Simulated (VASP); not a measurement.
Crystal: ZrB.

```
Zr B
1.0
     0.00000    2.45632    2.45632
     2.45632    0.00000    2.45632
     2.45632    2.45632    0.00000
Zr B
1 1
Cartesian
  2.4563 2.4563 2.4563
  0.0000 0.0000 0.0000
```

- Program: VASP 6.6.1
- Task: relaxation of cell and atoms
- Functional: LDA
- Potentials or basis: VASP PAW LDA potentials, release 64 (Zr_sv, B)
- Cutoff: 500 eV
- k mesh: 8 × 8 × 8
- Occupations: fermi-dirac, width 0.1 eV
- Spin: no spin polarisation

At the start: pressure -7.7 GPa; volume 14.82 Å³/atom.

**Question.** How do energy, volume and symmetry change on relaxing?

**Answer.** Over 3 steps the energy falls by 17.2 meV/atom and the volume is 14.14 Å³/atom (-4.6 %); space group Fm-3m (No. 225, to 0.1 Å) before and after.

Step by step:
```tsv
step	energy change (eV)	largest force (eV/Å)	pressure (GPa)	volume (Å³)
1	0.0000	0.0000	-7.66	29.64
2	0.0173	0.0000	11.14	26.70
3	-0.0343	0.0000	-0.10	28.28
```

Final structure:
```
Zr B
1.0
     0.00000    2.41804    2.41804
     2.41804    0.00000    2.41804
     2.41804    2.41804    0.00000
Zr B
1 1
Direct
  0.50000 0.50000 0.50000
  0.00000 0.00000 0.00000
```

Caveat: an odd number of electrons without spin polarisation forces a metal; a magnetic or distorted state may lie lower.

Run time: the LDA cell relaxation behind this (2 atoms in its input) took 34 s (wall time) on one MPI rank of Intel Xeon (Emerald Rapids). The command was `mpirun -np 1 vasp_std > vasp.out`. The host was shared with other jobs, which can slow a run.
